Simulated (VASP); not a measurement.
# Be3Te (Pm-3n) in VASP: a series of runs, part 2 of 2

VASP 6.6.1. Earlier steps stand in the parts before.

## Step 3: Single point, PBE

This run uses another cell than the first one, of 14.16 Å³/atom.

File INCAR:

```
ALGO     = Normal         # electronic algorithm
EDIFF    = 1E-6           # SCF threshold, eV
ENCUT    = 600            # plane-wave cutoff, eV
GGA      = PE             # functional
GGA_COMPAT= F            
ISIF     = 2              # what is computed and relaxed
ISMEAR   = 0              # smearing method
LASPH    = T              # aspherical terms in the spheres
LCHARG   = F              # write CHGCAR
LREAL    = F              # projectors in reciprocal space
LWAVE    = F              # write WAVECAR
NBANDS   = 22             # bands
NELM     = 120            # most SCF steps
PREC     = Accurate       # precision mode
SIGMA    = 0.2            # smearing width, eV
```

File KPOINTS:

```
k-points
0
Gamma
  4 4 4
```

File POSCAR:

```
Be3Te
1.0
    4.8383773425      0.0000000000      0.0000000000
    0.0000000000      4.8383773425      0.0000000000
    0.0000000000      0.0000000000      4.8383773425
Be Te
6 2
Direct
    0.0000000000      0.5000000000      0.7500000000
    0.0000000000      0.5000000000      0.2500000000
    0.2500000000      0.0000000000      0.5000000000
    0.7500000000      0.0000000000      0.5000000000
    0.5000000000      0.2500000000      0.0000000000
    0.5000000000      0.7500000000      0.0000000000
    0.5000000000      0.5000000000      0.5000000000
    0.0000000000      0.0000000000      0.0000000000
```

Potentials or basis: VASP PAW PBE potentials, release 64 (Be, Te).

Run with:

```bash
cat potpaw_PBE.64/Be/POTCAR potpaw_PBE.64/Te/POTCAR > POTCAR
mpirun -np 1 vasp_std > vasp.out
```

OUTCAR:

```text
EDIFF = 1E-6
   ENCUT = 600
   GGA = PE
   ISIF = 2
   ISMEAR = 0
   LASPH = T
   LREAL = F
   NELM = 120
   PREC = Accurate

 ion  position               nearest neighbor table
   1  0.000  0.500  0.750-   7 2.70   8 2.70   8 2.70   7 2.70
   2  0.000  0.500  0.250-   7 2.70   8 2.70   8 2.70   7 2.70
   3  0.250  0.000  0.500-   7 2.70   8 2.70   8 2.70   7 2.70
   4  0.750  0.000  0.500-   7 2.70   8 2.70   8 2.70   7 2.70
   5  0.500  0.250  0.000-   7 2.70   8 2.70   7 2.70   8 2.70
   6  0.500  0.750  0.000-   7 2.70   8 2.70   7 2.70   8 2.70
   7  0.500  0.500  0.500-   1 2.70   2 2.70   3 2.70   4 2.70   5 2.70   6 2.70   5 2.70   6 2.70
[... 450 lines left out ...]
  Total        0.0036545      0.0036545      0.0036545      0.0000000     -0.0000000      0.0000000
  in kB        0.0516945      0.0516945      0.0516945      0.0000000     -0.0000000      0.0000000
  external PRESSURE =       0.0516945 kB  Pullay stress =       0.0000000 kB

 VOLUME and BASIS-vectors are now :
 -----------------------------------------------------------------------------
  energy-cutoff  :      600.00
  volume of cell :      113.27
      direct lattice vectors                 reciprocal lattice vectors
     4.838377343  0.000000000  0.000000000     0.206680862  0.000000000  0.000000000
     0.000000000  4.838377343  0.000000000     0.000000000  0.206680862  0.000000000
     0.000000000  0.000000000  4.838377343     0.000000000  0.000000000  0.206680862

 POSITION                                       TOTAL-FORCE (eV/Angst)
 -----------------------------------------------------------------------------------
      0.00000      2.41919      3.62878         0.000000     -0.000000     -0.000000
      0.00000      2.41919      1.20959        -0.000000     -0.000000      0.000000
      1.20959      0.00000      2.41919        -0.000000      0.000000      0.000000
      3.62878      0.00000      2.41919         0.000000      0.000000     -0.000000
      2.41919      1.20959      0.00000        -0.000000     -0.000000     -0.000000
      2.41919      3.62878      0.00000         0.000000      0.000000      0.000000
      2.41919      2.41919      2.41919        -0.000000     -0.000000      0.000000
      0.00000      0.00000      0.00000        -0.000000     -0.000000      0.000000
 -----------------------------------------------------------------------------------
    total drift:                                0.000000      0.000000     -0.000000

  FREE ENERGIE OF THE ION-ELECTRON SYSTEM (eV)
  ---------------------------------------------------
  free  energy   TOTEN  =       -21.8130340050 eV

  energy  without entropy=      -21.7358971709  energy(sigma->0) =      -21.77446559
```

stdout:

```text
POSCAR found type information on POSCAR BeTe
 POSCAR found :  2 types and       8 ions
 scaLAPACK will be used
 LDA part: xc-table for (Slater+PW92), standard interpolation
 POSCAR, INCAR and KPOINTS ok, starting setup
 FFT: planning ... GRIDC
 FFT: planning ... GRID_SOFT
 FFT: planning ... GRID
 WAVECAR not read
 entering main loop
```

It took 84 s on 1 thread of Intel Xeon (Emerald Rapids), shared host; peak memory 0.24 GiB.

Results:

| Property | Result |
| --- | --- |
| Free energy | -21.8130 eV |
| Pressure | 0.0 GPa |
| Band gap on the k mesh | zero (bands 12 and 13 overlap by 2.92 eV) |

Levels at points of the mesh, in eV from the Fermi level:
| k point | band 8 | band 9 | band 10 | band 11 | band 12 | band 13 | band 14 | band 15 | band 16 | band 17 |
| --- | --- | --- | --- | --- | --- | --- | --- | --- | --- | --- |
| (0.00, 0.00, 0.00) | -3.30 | -3.30 | -3.30 | -2.22 | 0.09 | 0.09 | 0.66 | 0.66 | 0.66 | 2.27 |
| (0.50, 0.00, 0.00) | -5.20 | -2.94 | -2.94 | 0.02 | 0.02 | 0.94 | 0.94 | 1.93 | 1.93 | 2.05 |
| (0.50, 0.50, 0.00) | -4.02 | -2.89 | -2.89 | -2.01 | -0.19 | 1.76 | 2.12 | 2.12 | 2.51 | 3.26 |
| (0.50, 0.50, 0.50) | -7.08 | 2.79 | 2.79 | 2.79 | 2.79 | 2.79 | 2.79 | 2.90 | 2.90 | 3.68 |

Caveat: spin-orbit coupling is left out, which moves the levels of the heavy elements.

## Step 4: Relaxation of cell and atoms, PBE

This run uses another cell than the first one, of 13.40 Å³/atom.

File INCAR:

```
ALGO = Normal
EDIFF = 1E-7
EDIFFG = -0.08
ENCUT = 600
GGA = PE
GGA_COMPAT = F
IBRION = 2
ISIF = 3
ISMEAR = 0
LASPH = T
LCHARG = F
LREAL = F
LWAVE = F
NELM = 120
NELMIN = 4
NSW = 36
PREC = Accurate
SIGMA = 0.2
```

KPOINTS is that of step 3.

Changes to POSCAR since step 3:

```diff
@@ -2,5 +2,5 @@
 1.0
-    4.8383773425      0.0000000000      0.0000000000
-    0.0000000000      4.8383773425      0.0000000000
-    0.0000000000      0.0000000000      4.8383773425
+    4.7500000000      0.0000000000      0.0000000000
+    0.0000000000      4.7500000000      0.0000000000
+    0.0000000000      0.0000000000      4.7500000000
 Be Te
```

Run with:

```bash
cat potpaw_PBE.64/Be/POTCAR potpaw_PBE.64/Te/POTCAR > POTCAR
mpirun -np 1 vasp_std > vasp.out
```

Wall time 1.7 min (1 thread of Intel Xeon 8481C, shared host); peak memory 0.25 GiB.

The run converged. Its results:

```yaml
Free_energy: -21.8121 eV
Relaxed_volume: 14.08 Å³/atom
Relaxed_cell: a = 4.829 Å, b = 4.829 Å, c = 4.829 Å, α = 90.00°, β = 90.00°, γ = 90.00°
Space_group_after_relaxing_to_0.1_Å: Pm-3n (No. 223)
Energy_gained_by_relaxing: 9.3 meV/atom
Ionic_steps: 2
Pressure_after_relaxing: 0.4 GPa
Band_gap_on_the_k_mesh: zero (bands 12 and 13 overlap by 2.93 eV)
```

The path:
| step | energy change (eV) | largest force (eV/Å) | pressure (GPa) | volume (Å³) |
| --- | --- | --- | --- | --- |
| 1 | 0.0000 | 0.0000 | 4.13 | 107.17 |
| 2 | -0.0743 | 0.0000 | 0.40 | 112.62 |

Final structure:
```
Be Te
1.0
     4.82911    0.00000    0.00000
     0.00000    4.82911    0.00000
     0.00000    0.00000    4.82911
Be Te
6 2
Direct
  0.00000 0.50000 0.75000
  0.00000 0.50000 0.25000
  0.25000 0.00000 0.50000
  0.75000 0.00000 0.50000
  0.50000 0.25000 0.00000
  0.50000 0.75000 0.00000
  0.50000 0.50000 0.50000
  0.00000 0.00000 0.00000
```

Levels at points of the mesh, in eV from the Fermi level:
```tsv
k point	band 8	band 9	band 10	band 11	band 12	band 13	band 14	band 15	band 16	band 17
(0.00, 0.00, 0.00)	-3.32	-3.32	-3.32	-2.20	0.09	0.09	0.64	0.64	0.64	2.27
(0.50, 0.00, 0.00)	-5.22	-2.96	-2.96	0.03	0.03	0.93	0.93	1.94	1.94	2.04
(0.50, 0.50, 0.00)	-4.04	-2.90	-2.90	-2.03	-0.20	1.77	2.12	2.12	2.52	3.26
(0.50, 0.50, 0.50)	-7.12	2.81	2.81	2.81	2.81	2.81	2.81	2.92	2.92	3.69
```

Caveat: spin-orbit coupling is left out, which moves the levels of the heavy elements.

## Step 5: Overview

| task | cell | gap on the mesh (eV) | pressure (GPa) |
| --- | --- | --- | --- |
| single point | a = 4.845 Å, 8 atoms | none | -0.3 |
| single point | a = 4.838 Å, 8 atoms | none | 0.0 |
| relaxation of cell and atoms | relaxed from a = 4.750 Å, 8 atoms | none | 0.4 |

Alike in all rows: level PBE; potentials or basis VASP PAW PBE potentials, release 64 (Be, Te); no spin polarisation; k mesh 4 × 4 × 4; cutoff (eV) 600; smearing gaussian 0.2 eV.

Caveats: spin-orbit coupling is left out, which moves the levels of the heavy elements.

Absolute energies hang on the potentials; compare differences alone.
